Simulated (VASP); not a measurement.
# Cd2SO (P-4m2) in VASP: single point with PBE

Aim: the single point of Cd2SO with PBE.

All numbers are computed with VASP 6.6.1; they aren't measurements. Logs are shortened: lines on timing, memory, paths and dates and some standing lists are left out, and cuts for length are marked.

## (1) The cell of the first run

The structure is tetragonal, space group P-4m2 (No. 115). The conventional cell has a = 3.917 Å, b = 3.917 Å, c = 5.463 Å, α = 90.00°, β = 90.00°, γ = 90.00°. Within 3.0 Å of Cd (site symmetry 2mm) lie 2 O at 2.26 Å and 2 S at 2.53 Å. S (site symmetry -4m2) has 4 Cd at 2.53 Å within 3.3 Å. O (site symmetry -4m2) has 4 Cd at 2.26 Å within 3.0 Å.

## (2) Single point, PBE

INCAR

```
SYSTEM = Cd2SO
PREC = Accurate
ENCUT = 600
EDIFF = 1E-6
ISMEAR = 0
SIGMA = 0.1
LREAL = .FALSE.
LASPH = .TRUE.
NELM = 120
ALGO = Normal
ISIF = 2
LWAVE = .FALSE.
LCHARG = .FALSE.
GGA = PE
NBANDS = 26
GGA_COMPAT = .FALSE.
```

KPOINTS

```
regular mesh
0
G
  4 4 4
  0 0 0
```

POSCAR

```
Cd2SO
1.0
    3.9167005022      0.0000000000      0.0000000000
    0.0000000000      3.9167005022      0.0000000000
    0.0000000000      0.0000000000      5.4633536567
Cd S O
2 1 1
Direct
    0.5000000000      0.0000000000      0.7067925803
    0.0000000000      0.5000000000      0.2932074197
    0.0000000000      0.0000000000      0.0000000000
    0.5000000000      0.5000000000      0.5000000000
```

Potentials or basis: VASP PAW PBE potentials, release 64 (Cd, S, O).

Command:

```sh
$ cat potpaw_PBE.64/Cd/POTCAR potpaw_PBE.64/S/POTCAR potpaw_PBE.64/O/POTCAR > POTCAR
$ mpirun -np 1 vasp_std > vasp.out
```

OUTCAR:

```text
SYSTEM = Cd2SO
   PREC = Accurate
   ENCUT = 600
   EDIFF = 1E-6
   ISMEAR = 0
   LREAL = .FALSE.
   LASPH = .TRUE.
   NELM = 120
   ISIF = 2
   GGA = PE

 ion  position               nearest neighbor table
   1  0.500  0.000  0.707-   4 2.26   4 2.26   3 2.53   3 2.53   2 3.57   2 3.57   2 3.57   2 3.57

   2  0.000  0.500  0.293-   4 2.26   4 2.26   3 2.53   3 2.53   1 3.57   1 3.57   1 3.57   1 3.57

   3  0.000  0.000  0.000-   1 2.53   2 2.53   2 2.53   1 2.53
   4  0.500  0.500  0.500-   1 2.26   2 2.26   1 2.26   2 2.26

  LATTYP: Found a simple tetragonal cell.
 ALAT       =     3.9167005022
 C/A-ratio  =     1.3948867557

  Lattice vectors:

 A1 = (   3.9167005022,   0.0000000000,   0.0000000000)
 A2 = (   0.0000000000,   3.9167005022,   0.0000000000)
 A3 = (   0.0000000000,   0.0000000000,   5.4633536567)

Analysis of symmetry for initial positions (statically):
=====================================================================
 Subroutine PRICEL returns:
 Original cell was already a primitive cell.

 Routine SETGRP: Setting up the symmetry group for a
 simple tetragonal supercell.

 Subroutine GETGRP returns: Found  8 space group operations
 (whereof  8 operations were pure point group operations)
 out of a pool of 16 trial point group operations.

The static configuration has the point symmetry D_2d.

Analysis of symmetry for dynamics (positions and initial velocities):
=====================================================================
 Subroutine PRICEL returns:
 Original cell was already a primitive cell.

 Routine SETGRP: Setting up the symmetry group for a
 simple tetragonal supercell.

 Subroutine GETGRP returns: Found  8 space group operations
 (whereof  8 operations were pure point group operations)
 out of a pool of 16 trial point group operations.

The dynamic configuration has the point symmetry D_2d.

 Subroutine INISYM returns: Found  8 space group operations
 (whereof  8 operations are pure point group operations),
 and found     1 'primitive' translations

----------------------------------------------------------------------------------------

                                     Primitive cell

  volume of cell :      83.8108

  direct lattice vectors                    reciprocal lattice vectors
     3.916700502  0.000000000  0.000000000     0.255316943  0.000000000  0.000000000
     0.000000000  3.916700502  0.000000000     0.000000000  0.255316943  0.000000000
     0.000000000  0.000000000  5.463353657     0.000000000  0.000000000  0.183037757

  length of vectors
     3.916700502  3.916700502  5.463353657     0.255316943  0.255316943  0.183037757

  position of ions in fractional coordinates (direct lattice)
     0.500000000  0.000000000  0.706792580
     0.000000000  0.500000000  0.293207420
     0.000000000  0.000000000  0.000000000
     0.500000000  0.500000000  0.500000000

  ion indices of the primitive-cell ions
   primitive index   ion index
                 1           1
                 2           2
                 3           3
                 4           4

----------------------------------------------------------------------------------------

 KPOINTS: regular mesh

Automatic generation of k-mesh.
 Grid dimensions read from file:
 generate k-points for:    4    4    4

 Generating k-lattice:

  Cartesian coordinates                     Fractional coordinates (reciprocal lattice)
     0.063829236  0.000000000  0.000000000     0.250000000  0.000000000  0.000000000
     0.000000000  0.063829236  0.000000000     0.000000000  0.250000000  0.000000000
     0.000000000  0.000000000  0.045759439     0.000000000  0.000000000  0.250000000

  Length of vectors
     0.063829236  0.063829236  0.045759439

  Shift w.r.t. Gamma in fractional coordinates (k-lattice)
     0.000000000  0.000000000  0.000000000

 Subroutine IBZKPT returns following result:
 ===========================================

 Found     18 irreducible k-points:

 Following reciprocal coordinates:
            Coordinates               Weight
  0.000000  0.000000  0.000000      1.000000
  0.250000  0.000000  0.000000      4.000000
  0.500000  0.000000  0.000000      2.000000
  0.250000  0.250000  0.000000      4.000000
  0.500000  0.250000  0.000000      4.000000
  0.500000  0.500000  0.000000      1.000000
[... 10 lines left out ...]
  0.500000  0.250000  0.500000      4.000000
  0.500000  0.500000  0.500000      1.000000
   k-points           NKPTS =     18   k-points in BZ     NKDIM =     18   number of bands    NBANDS=     26
   number of dos      NEDOS =    301   number of ions     NIONS =      4
   total plane-waves  NPLWV =  49152
   dimension x,y,z NGX =    32 NGY =   32 NGZ =   48
   dimension x,y,z NGXF=    64 NGYF=   64 NGZF=   96
   ions per type =               2   1   1
   NGX,Y,Z   is equivalent  to a cutoff of  13.58, 13.58, 14.61 a.u.
   NGXF,Y,Z  is equivalent  to a cutoff of  27.17, 27.17, 29.21 a.u.
 SYSTEM =  Cd2SO
   PREC   = accura    normal or accurate (medium, high low for compatibility)
   ISTART =      0    job   : 0-new  1-cont  2-samecut
   ICHARG =      2    charge: 1-file 2-atom 10-const
   ISPIN  =      1    spin polarized calculation?
   LNONCOLLINEAR =      F non collinear calculations
   LSORBIT =      F    spin-orbit coupling
   LASPH  =      T    aspherical Exc in radial PAW
   ENCUT  =  600.0 eV  44.10 Ry    6.64 a.u.   7.82  7.82 10.91*2*pi/ulx,y,z
   NELM   =    120;   NELMIN=  2; NELMDL= -5     # of ELM steps
   EDIFF  = 0.1E-05   stopping-criterion for ELM
   LREAL  =      F    real-space projection
   EDIFFG = 0.1E-04   stopping-criterion for IOM
   NSW    =      0    number of steps for IOM
   IBRION =     -1    ionic relax: 0-MD 1-quasi-New 2-CG
   NFREE  =      0    steps in history (QN), initial steepest desc. (CG)
   ISIF   =      2    stress and relaxation
   ISYM   =      2    0-nonsym 1-usesym 2-fastsym
   POTIM  = 0.5000    time-step for ionic-motion
   TEBEG  =    0.0;   TEEND  =   0.0 temperature during run
   PSTRESS=    0.0 pullay stress
   NELECT =      36.0000    total number of electrons
   NUPDOWN=      -1.0000    fix difference up-down
   EMIN   =  10.00;   EMAX   =-10.00  energy-range for DOS
   EFERMI =   0.00;   METHOD = LEGACY
   ISMEAR =     0;   SIGMA  =   0.10  broadening in eV -4-tet -1-fermi 0-gaus
   EFERMI_NEDOS =   21; number of points for ismear=-14 and -15
   IALGO  =     38    algorithm
   IMIX   =      4    mixing-type and parameters
     AMIX     =   0.40;   BMIX     =  1.00
     AMIX_MAG =   1.60;   BMIX_MAG =  1.00
  volume/ion in A,a.u.               =      20.95       141.40
  Fermi-wavevector in a.u.,A,eV,Ry     =   1.235214  2.334217 20.759149  1.525754
  Thomas-Fermi vector in A             =   2.369873
   LORBIT       =      0    0 simple, 1 ext, 2 COOP (PROOUT), +10 PAW based schemes
   GGA     = PE    functional components
   LHFCALC =     F    Hartree Fock is set to
   AEXX    =    0.0000 exact exchange contribution
   IVDW    =     0    specifies the selected vdW correction
   LEPSILON=     F    determine dielectric tensor
   LRPA    =     F    only Hartree local field effects (RPA)
 non-spin polarized calculation
 Gauss-broadening in eV      SIGMA  =   0.10
  energy-cutoff  :      600.00
  volume of cell :       83.81
 maximum number of plane-waves:      2816
 NGX is ok and might be reduce to    32

 number of electron      35.9999992 magnetization

 Free energy of the ion-electron system (eV)
  ---------------------------------------------------
  ext. energy  EPLUGINS =         0.00000000
  ---------------------------------------------------
  free energy    TOTEN  =       -13.60066853 eV

  energy without entropy =      -13.59755889  energy(sigma->0) =      -13.59911371

 E-fermi :   0.8884     XC(G=0):  -9.4971

 val. band max:        0.8577060426   @ k =   0.0000   0.0000   0.0000
 cond. band min:       2.2022194188   @ k =   0.0000   0.0000   0.2500
 fundamental gap:      1.3445133762
 Fermi energy:         0.8884392222

 k-point     1 :       0.0000    0.0000    0.0000
  band No.  band energies     occupation
      1     -15.7817      2.00000
      2     -11.1061      2.00000
      3      -6.5952      2.00000
      4      -6.5952      2.00000
      5      -6.5277      2.00000
      6      -6.4204      2.00000
[... 18 lines left out ...]
     25      10.0538      0.00000
     26      11.4773      0.00000

 k-point     2 :       0.2500    0.0000    0.0000
  band No.  band energies     occupation
      1     -15.7447      2.00000
      2     -11.0056      2.00000
      3      -6.5499      2.00000
      4      -6.5409      2.00000
      5      -6.4384      2.00000
      6      -6.3168      2.00000
[... 18 lines left out ...]
     25      10.3647      0.00000
     26      10.7693      0.00000

 k-point     3 :       0.5000    0.0000    0.0000
  band No.  band energies     occupation
      1     -15.7078      2.00000
      2     -10.9006      2.00000
      3      -6.5481      2.00000
      4      -6.4362      2.00000
      5      -6.3739      2.00000
      6      -6.2504      2.00000
[... 18 lines left out ...]
     25      10.0120      0.00000
     26      10.2101      0.00000

 k-point     4 :       0.2500    0.2500    0.0000
  band No.  band energies     occupation
      1     -15.7100      2.00000
      2     -10.9095      2.00000
      3      -6.4611      2.00000
      4      -6.4605      2.00000
      5      -6.3964      2.00000
      6      -6.3165      2.00000
[... 18 lines left out ...]
     25      10.1714      0.00000
     26      10.2636      0.00000

 k-point     5 :       0.5000    0.2500    0.0000
  band No.  band energies     occupation
      1     -15.6752      2.00000
      2     -10.8107      2.00000
      3      -6.4281      2.00000
      4      -6.4214      2.00000
      5      -6.2983      2.00000
      6      -6.2815      2.00000
[... 18 lines left out ...]
     25      10.0558      0.00000
     26      11.7347      0.00000

 k-point     6 :       0.5000    0.5000    0.0000
  band No.  band energies     occupation
      1     -15.6426      2.00000
      2     -10.7197      2.00000
      3      -6.4229      2.00000
      4      -6.4229      2.00000
      5      -6.3010      2.00000
      6      -6.1050      2.00000
[... 253 lines left out ...]
 k-point    15 :       0.5000    0.0000    0.5000
  band No.  band energies     occupation
      1     -15.7066      2.00000
      2     -10.8949      2.00000
      3      -6.4902      2.00000
      4      -6.4772      2.00000
      5      -6.4652      2.00000
      6      -6.2938      2.00000
[... 18 lines left out ...]
     25       9.7631      0.00000
     26      10.1648      0.00000

 k-point    16 :       0.2500    0.2500    0.5000
  band No.  band energies     occupation
      1     -15.7078      2.00000
      2     -10.8985      2.00000
      3      -6.5105      2.00000
      4      -6.4273      2.00000
      5      -6.4132      2.00000
      6      -6.2238      2.00000
[... 18 lines left out ...]
     25       9.8526      0.00000
     26      11.2598      0.00000

 k-point    17 :       0.5000    0.2500    0.5000
  band No.  band energies     occupation
      1     -15.6746      2.00000
      2     -10.8122      2.00000
      3      -6.5131      2.00000
      4      -6.4324      2.00000
      5      -6.3746      2.00000
      6      -6.1666      2.00000
[... 18 lines left out ...]
     25       9.8777      0.00000
     26      10.6976      0.00000

 k-point    18 :       0.5000    0.5000    0.5000
  band No.  band energies     occupation
      1     -15.6425      2.00000
      2     -10.7290      2.00000
      3      -6.5045      2.00000
      4      -6.3622      2.00000
      5      -6.3622      2.00000
      6      -6.0354      2.00000
[... 18 lines left out ...]
     25      10.7363      0.00000
     26      10.7363      0.00000

------------------------ aborting loop because EDIFF is reached ----------------------------------------

  FORCE on cell =-STRESS in cart. coord.  units (eV):
  Direction    XX          YY          ZZ          XY          YZ          ZX
  --------------------------------------------------------------------------------------
  -------------------------------------------------------------------------------------
  Total        0.4258420      0.4258420      0.2654875      0.0000000      0.0000000      0.0000000
  in kB        8.1406484      8.1406484      5.0752164      0.0000000      0.0000000      0.0000000
  external PRESSURE =       7.1188377 kB  Pullay stress =       0.0000000 kB

 VOLUME and BASIS-vectors are now :
 -----------------------------------------------------------------------------
  energy-cutoff  :      600.00
  volume of cell :       83.81
      direct lattice vectors                 reciprocal lattice vectors
     3.916700502  0.000000000  0.000000000     0.255316943  0.000000000  0.000000000
     0.000000000  3.916700502  0.000000000     0.000000000  0.255316943  0.000000000
     0.000000000  0.000000000  5.463353657     0.000000000  0.000000000  0.183037757

 POSITION                                       TOTAL-FORCE (eV/Angst)
 -----------------------------------------------------------------------------------
      1.95835      0.00000      3.86146        -0.000000     -0.000000      0.054213
      0.00000      1.95835      1.60190         0.000000     -0.000000     -0.054213
      0.00000      0.00000      0.00000         0.000000     -0.000000      0.000000
      1.95835      1.95835      2.73168         0.000000      0.000000      0.000000
 -----------------------------------------------------------------------------------
    total drift:                                0.000000      0.000000      0.000000

  FREE ENERGIE OF THE ION-ELECTRON SYSTEM (eV)
  ---------------------------------------------------
  free  energy   TOTEN  =       -13.6006685295 eV

  energy  without entropy=      -13.5975588939  energy(sigma->0) =      -13.59911371
```

Wall time 67 s (1 thread of Intel Xeon 8481C, shared host); peak memory 0.23 GiB.

Results:

```yaml
Free_energy: -13.6007 eV
Pressure: 0.7 GPa
Largest_force: 0.054 eV/Å
Band_gap_on_the_k_mesh: zero (filled and empty bands touch)
```

Forces on the atoms (eV/Å):
```
Cd   0.000  0.000  0.054
Cd   0.000  0.000 -0.054
S    0.000  0.000  0.000
O    0.000  0.000  0.000
```

Caveat: the k points lie up to 0.40 Å⁻¹ apart; semilocal functionals underestimate gaps, and a narrow one can read as zero.

The gap in the log of VASP goes by the Fermi energy; the results here count the filled bands.